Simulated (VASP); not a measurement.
# Al3H2 (I4/mmm) in VASP: relaxation of cell and atoms with PBE

Aim: the relaxation of cell and atoms of Al3H2 with PBE.

All numbers are computed with VASP 6.6.1; they aren't measurements. Logs are shortened: lines on timing, memory, paths and dates and some standing lists are left out, and cuts for length are marked.

### Step 1. The cell of the first run

The structure is tetragonal, space group I4/mmm (No. 139). Conventional cell: a = 4.145 Å, b = 4.145 Å, c = 7.304 Å, α = 90.00°, β = 90.00°, γ = 90.00°. Within 2.8 Å of Al (site symmetry 4/mmm) lie 4 Al at 2.07 Å and 8 H at 2.76 Å. Within 2.4 Å of Al (site symmetry mmm) lie 2 H at 1.83 Å and 2 Al at 2.07 Å. Within 2.4 Å of H (site symmetry -4m2) lie 2 Al at 1.83 Å.

The cell was generated, and may not be a known phase.

### Step 2. Relaxation of cell and atoms, PBE

Contents of INCAR:

```
ALGO     = Normal         # electronic algorithm
EDIFF    = 1E-7           # SCF threshold, eV
EDIFFG   = -0.08          # ionic threshold
ENCUT    = 500            # plane-wave cutoff, eV
GGA      = PE             # functional
GGA_COMPAT= F            
IBRION   = 2              # ionic algorithm
ISIF     = 3              # what is computed and relaxed
ISMEAR   = 0              # smearing method
LASPH    = T              # aspherical terms in the spheres
LCHARG   = F              # write CHGCAR
LREAL    = F              # projectors in reciprocal space
LWAVE    = F              # write WAVECAR
NELM     = 120            # most SCF steps
NELMIN   = 4            
NSW      = 36             # ionic steps
PREC     = Accurate       # precision mode
SIGMA    = 0.2            # smearing width, eV
```

Contents of KPOINTS:

```
k-points
0
Gamma
  5 5 5
```

Contents of POSCAR:

```
Al3H2
1.0
   -2.0724007400      2.0724007400      3.6518661400
    2.0724007400     -2.0724007400      3.6518661400
    2.0724007400      2.0724007400     -3.6518661400
Al H
3 2
Direct
    0.5000000000      0.5000000000      0.0000000000
    0.5000000000      0.0000000000      0.5000000000
    0.0000000000      0.5000000000      0.5000000000
    0.7500000000      0.2500000000      0.5000000000
    0.2500000000      0.7500000000      0.5000000000
```

Potentials or basis: VASP PAW PBE potentials, release 64 (Al, H).

Command:

```console
cat potpaw_PBE.64/Al/POTCAR potpaw_PBE.64/H/POTCAR > POTCAR
mpirun -np 1 vasp_std > vasp.out
```

OUTCAR:

```text
EDIFF = 1E-7
   EDIFFG = -0.08
   ENCUT = 500
   GGA = PE
   IBRION = 2
   ISIF = 3
   ISMEAR = 0
   LASPH = T
   LREAL = F
   NELM = 120
   NELMIN = 4
   NSW = 36
   PREC = Accurate

 ion  position               nearest neighbor table
   1  0.500  0.500  0.000-   2 2.07   3 2.07   2 2.07   3 2.07
   2  0.500  0.000  0.500-   4 1.83   5 1.83   1 2.07   1 2.07   3 2.93   3 2.93   3 2.93   3 2.93

   3  0.000  0.500  0.500-   4 1.83   5 1.83   1 2.07   1 2.07   2 2.93   2 2.93   2 2.93   2 2.93

   4  0.750  0.250  0.500-   2 1.83   3 1.83
   5  0.250  0.750  0.500-   2 1.83   3 1.83

  LATTYP: Found a body centered tetragonal cell.
 ALAT       =     4.1448014800
 C/A-ratio  =     1.7621428469

  Lattice vectors:

 A1 = (  -2.0724007400,   2.0724007400,   3.6518661400)
 A2 = (   2.0724007400,  -2.0724007400,   3.6518661400)
 A3 = (   2.0724007400,   2.0724007400,  -3.6518661400)

Analysis of symmetry for initial positions (statically):
=====================================================================
 Subroutine PRICEL returns:
 Original cell was already a primitive cell.

 Routine SETGRP: Setting up the symmetry group for a
 body centered tetragonal supercell.

 Subroutine GETGRP returns: Found 16 space group operations
 (whereof 16 operations were pure point group operations)
 out of a pool of 16 trial point group operations.

The static configuration has the point symmetry D_4h.

Analysis of symmetry for dynamics (positions and initial velocities):
=====================================================================
 Subroutine PRICEL returns:
 Original cell was already a primitive cell.

 Routine SETGRP: Setting up the symmetry group for a
 body centered tetragonal supercell.

 Subroutine GETGRP returns: Found 16 space group operations
 (whereof 16 operations were pure point group operations)
 out of a pool of 16 trial point group operations.

The dynamic configuration has the point symmetry D_4h.

 Subroutine INISYM returns: Found 16 space group operations
 (whereof 16 operations are pure point group operations),
 and found     1 'primitive' translations

----------------------------------------------------------------------------------------

                                     Primitive cell

  volume of cell :      62.7368

  direct lattice vectors                    reciprocal lattice vectors
    -2.072400740  2.072400740  3.651866140     0.000000000  0.241266079  0.136916300
     2.072400740 -2.072400740  3.651866140     0.241266079  0.000000000  0.136916300
     2.072400740  2.072400740 -3.651866140     0.241266079  0.241266079  0.000000000

  length of vectors
     4.682501037  4.682501037  4.682501037     0.277408352  0.277408352  0.341201761

  position of ions in fractional coordinates (direct lattice)
     0.500000000  0.500000000  0.000000000
     0.500000000  0.000000000  0.500000000
     0.000000000  0.500000000  0.500000000
     0.750000000  0.250000000  0.500000000
     0.250000000  0.750000000  0.500000000

  ion indices of the primitive-cell ions
   primitive index   ion index
                 1           1
                 2           2
                 3           3
                 4           4
                 5           5

----------------------------------------------------------------------------------------

 KPOINTS: k-points

Automatic generation of k-mesh.
 Grid dimensions read from file:
 generate k-points for:    5    5    5

 Generating k-lattice:

  Cartesian coordinates                     Fractional coordinates (reciprocal lattice)
     0.000000000  0.048253216  0.027383260     0.200000000  0.000000000 -0.000000000
     0.048253216  0.000000000  0.027383260     0.000000000  0.200000000 -0.000000000
     0.048253216  0.048253216  0.000000000     0.000000000  0.000000000  0.200000000

  Length of vectors
     0.055481670  0.055481670  0.068240352

  Shift w.r.t. Gamma in fractional coordinates (k-lattice)
     0.000000000  0.000000000  0.000000000

 Subroutine IBZKPT returns following result:
 ===========================================

 Found     18 irreducible k-points:

 Following reciprocal coordinates:
            Coordinates               Weight
  0.000000  0.000000  0.000000      1.000000
  0.200000 -0.000000  0.000000      8.000000
  0.400000 -0.000000  0.000000      8.000000
  0.200000  0.200000  0.000000      8.000000
  0.400000  0.200000  0.000000     16.000000
 -0.400000  0.200000 -0.000000     16.000000
[... 10 lines left out ...]
 -0.400000  0.400000  0.400000      4.000000
 -0.400000 -0.400000  0.400000      2.000000
   k-points           NKPTS =     18   k-points in BZ     NKDIM =     18   number of bands    NBANDS=      9
   number of dos      NEDOS =    301   number of ions     NIONS =      5
   total plane-waves  NPLWV =  46656
   dimension x,y,z NGX =    36 NGY =   36 NGZ =   36
   dimension x,y,z NGXF=    72 NGYF=   72 NGZF=   72
   ions per type =               3   2
   NGX,Y,Z   is equivalent  to a cutoff of  12.78, 12.78, 12.78 a.u.
   NGXF,Y,Z  is equivalent  to a cutoff of  25.56, 25.56, 25.56 a.u.
 SYSTEM =  unknown system
   PREC   = accura    normal or accurate (medium, high low for compatibility)
   ISTART =      0    job   : 0-new  1-cont  2-samecut
   ICHARG =      2    charge: 1-file 2-atom 10-const
   ISPIN  =      1    spin polarized calculation?
   LNONCOLLINEAR =      F non collinear calculations
   LSORBIT =      F    spin-orbit coupling
   LASPH  =      T    aspherical Exc in radial PAW
   ENCUT  =  500.0 eV  36.75 Ry    6.06 a.u.   8.54  8.54  8.54*2*pi/ulx,y,z
   NELM   =    120;   NELMIN=  4; NELMDL= -5     # of ELM steps
   EDIFF  = 0.1E-06   stopping-criterion for ELM
   LREAL  =      F    real-space projection
   EDIFFG = -.8E-01   stopping-criterion for IOM
   NSW    =     36    number of steps for IOM
   IBRION =      2    ionic relax: 0-MD 1-quasi-New 2-CG
   NFREE  =      1    steps in history (QN), initial steepest desc. (CG)
   ISIF   =      3    stress and relaxation
   ISYM   =      2    0-nonsym 1-usesym 2-fastsym
   POTIM  = 0.5000    time-step for ionic-motion
   TEBEG  =    0.0;   TEEND  =   0.0 temperature during run
   PSTRESS=    0.0 pullay stress
   NELECT =      11.0000    total number of electrons
   NUPDOWN=      -1.0000    fix difference up-down
   EMIN   =  10.00;   EMAX   =-10.00  energy-range for DOS
   EFERMI =   0.00;   METHOD = LEGACY
   ISMEAR =     0;   SIGMA  =   0.20  broadening in eV -4-tet -1-fermi 0-gaus
   EFERMI_NEDOS =   21; number of points for ismear=-14 and -15
   IALGO  =     38    algorithm
   IMIX   =      4    mixing-type and parameters
     AMIX     =   0.40;   BMIX     =  1.00
     AMIX_MAG =   1.60;   BMIX_MAG =  1.00
  volume/ion in A,a.u.               =      12.55        84.67
  Fermi-wavevector in a.u.,A,eV,Ry     =   0.916287  1.731532 11.423210  0.839582
  Thomas-Fermi vector in A             =   2.041125
   LORBIT       =      0    0 simple, 1 ext, 2 COOP (PROOUT), +10 PAW based schemes
   GGA     = PE    functional components
   LHFCALC =     F    Hartree Fock is set to
   AEXX    =    0.0000 exact exchange contribution
   IVDW    =     0    specifies the selected vdW correction
   LEPSILON=     F    determine dielectric tensor
   LRPA    =     F    only Hartree local field effects (RPA)
 conjugate gradient relaxation of ions
 non-spin polarized calculation
 Gauss-broadening in eV      SIGMA  =   0.20
  energy-cutoff  :      500.00
  volume of cell :       62.74
 maximum number of plane-waves:      1629
 NGX is ok and might be reduce to    36

--------------------------------------- Ionic step        1  -------------------------------------------

 number of electron      11.0000001 magnetization

 Free energy of the ion-electron system (eV)
  ---------------------------------------------------
  ext. energy  EPLUGINS =         0.00000000
  ---------------------------------------------------
  free energy    TOTEN  =       -11.21514117 eV

  energy without entropy =      -11.20315581  energy(sigma->0) =      -11.20914849

 E-fermi :   5.6424     XC(G=0):  -9.3577

 val. band max:        5.6000437389   @ k =   0.0000   0.0000   0.0000
 cond. band min:       5.9276071192   @ k =   0.4000   0.4000   0.0000
 fundamental gap:      0.3275633803
 Fermi energy:         5.6424026803

 k-point     1 :       0.0000    0.0000    0.0000
  band No.  band energies     occupation
      1      -5.3376      2.00000
      2       1.9791      2.00000
      3       3.4012      2.00000
      4       3.4012      2.00000
      5       3.8844      2.00000
      6       5.3353      1.97011
      7       5.6000      1.23546
      8       7.9583      0.00000
      9       8.8978      0.00000

 k-point     2 :       0.2000   -0.0000    0.0000
  band No.  band energies     occupation
      1      -4.9265      2.00000
      2       0.8786      2.00000
      3       2.1955      2.00000
      4       3.2175      2.00000
      5       3.5054      2.00000
      6       6.4392      0.00000
      7       6.6016      0.00000
      8       8.3101      0.00000
      9       8.7289      0.00000

 k-point     3 :       0.4000   -0.0000    0.0000
  band No.  band energies     occupation
      1      -3.7666      2.00000
      2      -1.4944      2.00000
      3       1.8315      2.00000
      4       2.5364      2.00000
      5       3.7600      2.00000
      6       6.7238      0.00000
      7       6.8165      0.00000
      8       7.0818      0.00000
      9       9.7465      0.00000
[... 317 lines left out ...]
 POSITION                                       TOTAL-FORCE (eV/Angst)
 -----------------------------------------------------------------------------------
      2.53112      2.53112      0.00000         0.000000      0.000000      0.000000
      2.53112      0.00000      3.58863         0.000000      0.000000      0.000000
      2.53112      0.00000      0.00000         0.000000      0.000000      0.000000
     -0.00000      2.53112      1.79431         0.000000      0.000000      0.000000
      2.53112     -0.00000      1.79431        -0.000000     -0.000000     -0.000000
 -----------------------------------------------------------------------------------
    total drift:                               -0.000000      0.000000     -0.000000

  FREE ENERGIE OF THE ION-ELECTRON SYSTEM (eV)
  ---------------------------------------------------
  free  energy   TOTEN  =       -15.1892624893 eV

  energy  without entropy=      -15.1619507999  energy(sigma->0) =      -15.17560664

--------------------------------------- Ionic step        5  -------------------------------------------

 number of electron      11.0000001 magnetization

 Free energy of the ion-electron system (eV)
  ---------------------------------------------------
  ext. energy  EPLUGINS =         0.00000000
  ---------------------------------------------------
  free energy    TOTEN  =       -15.19572479 eV

  energy without entropy =      -15.16637773  energy(sigma->0) =      -15.18105126

 E-fermi :   3.1173     XC(G=0):  -8.1071

 val. band max:        3.0275097352   @ k =   0.4000   0.4000   0.0000
 cond. band min:       3.1796485717   @ k =   0.2000   0.2000   0.0000
 fundamental gap:      0.1521388365
 Fermi energy:         3.1173337326

 k-point     1 :       0.0000    0.0000    0.0000
  band No.  band energies     occupation
      1      -6.0856      2.00000
      2      -1.6653      2.00000
      3       1.1113      2.00000
      4       1.4039      2.00000
      5       1.5609      2.00000
      6       1.5609      2.00000
      7       4.5203      0.00000
      8       5.6748      0.00000
      9       6.1894      0.00000

 k-point     2 :       0.2000   -0.0000    0.0000
  band No.  band energies     occupation
      1      -5.7892      2.00000
      2      -2.1505      2.00000
      3      -0.1759      2.00000
      4       1.1856      2.00000
      5       1.5083      2.00000
      6       2.9802      1.66785
      7       4.1737      0.00000
      8       4.9832      0.00000
      9       5.4041      0.00000

 k-point     3 :       0.4000   -0.0000    0.0000
  band No.  band energies     occupation
      1      -4.9483      2.00000
      2      -3.4761      2.00000
      3      -0.7654      2.00000
      4       1.0502      2.00000
      5       1.4518      2.00000
      6       3.2950      0.20893
      7       3.5733      0.00126
      8       4.0897      0.00000
      9       6.5762      0.00000
[... 191 lines left out ...]
 VOLUME and BASIS-vectors are now :
 -----------------------------------------------------------------------------
  energy-cutoff  :      500.00
  volume of cell :       90.82
      direct lattice vectors                 reciprocal lattice vectors
    -2.532448950  2.532448950  3.540161461     0.000000000  0.197437346  0.141236496
     2.532448950 -2.532448950  3.540161461     0.197437346  0.000000000  0.141236496
     2.532448950  2.532448950 -3.540161461     0.197437346  0.197437346  0.000000000

 POSITION                                       TOTAL-FORCE (eV/Angst)
 -----------------------------------------------------------------------------------
      0.00000      0.00000      3.54016        -0.000000      0.000000     -0.000000
      0.00000      2.53245      0.00000        -0.000000      0.000000      0.000000
      2.53245      0.00000      0.00000        -0.000000      0.000000      0.000000
      0.00000      2.53245      1.77008         0.000000      0.000000     -0.000000
      2.53245      0.00000      1.77008         0.000000     -0.000000      0.000000
 -----------------------------------------------------------------------------------
    total drift:                                0.000000      0.000000      0.000000

  FREE ENERGIE OF THE ION-ELECTRON SYSTEM (eV)
  ---------------------------------------------------
  free  energy   TOTEN  =       -15.1957247917 eV

  energy  without entropy=      -15.1663777338  energy(sigma->0) =      -15.18105126

 reached required accuracy - stopping structural energy minimisation
```

It took 68 s on 1 thread of Intel Xeon 8481C, shared host; peak memory 0.2 GiB.

Results:

| Item | Value |
| --- | --- |
| Free energy | -15.1957 eV |
| Relaxed volume | 18.16 Å³/atom |
| Relaxed cell | a = 5.036 Å, b = 5.036 Å, c = 5.036 Å, α = 119.62°, β = 119.62°, γ = 90.66° |
| Space group after relaxing (to 0.1 Å) | I4/mmm (No. 139) |
| Energy gained by relaxing | 796.1 meV/atom |
| Ionic steps | 5 |
| Pressure after relaxing | 0.2 GPa |
| Band gap on the k mesh | zero (an odd number of electrons rules out a gap without spin polarisation) |

The path:
| step | energy change (eV) | largest force (eV/Å) | pressure (GPa) | volume (Å³) |
| --- | --- | --- | --- | --- |
| 1 | 0.0000 | 0.0000 | 40.12 | 62.74 |
| 2 | -3.9503 | 0.0000 | -1.27 | 94.51 |
| 3 | -3.9504 | 0.0000 | -0.84 | 93.47 |
| 4 | -3.9741 | 0.0000 | -0.25 | 91.96 |
| 5 | -3.9806 | 0.0000 | 0.23 | 90.82 |

Final structure:
```
CELL_PARAMETERS angstrom
-2.53245 2.53245 3.54016
2.53245 -2.53245 3.54016
2.53245 2.53245 -3.54016
ATOMIC_POSITIONS crystal
Al 0.50000 0.50000 0.00000
Al 0.50000 0.00000 0.50000
Al 0.00000 0.50000 0.50000
H 0.75000 0.25000 0.50000
H 0.25000 0.75000 0.50000
```

Caveat: the volume moved by over 15 % at a fixed basis, so the end points are rough.

The gap in the log of VASP goes by the Fermi energy; the results here count the filled bands.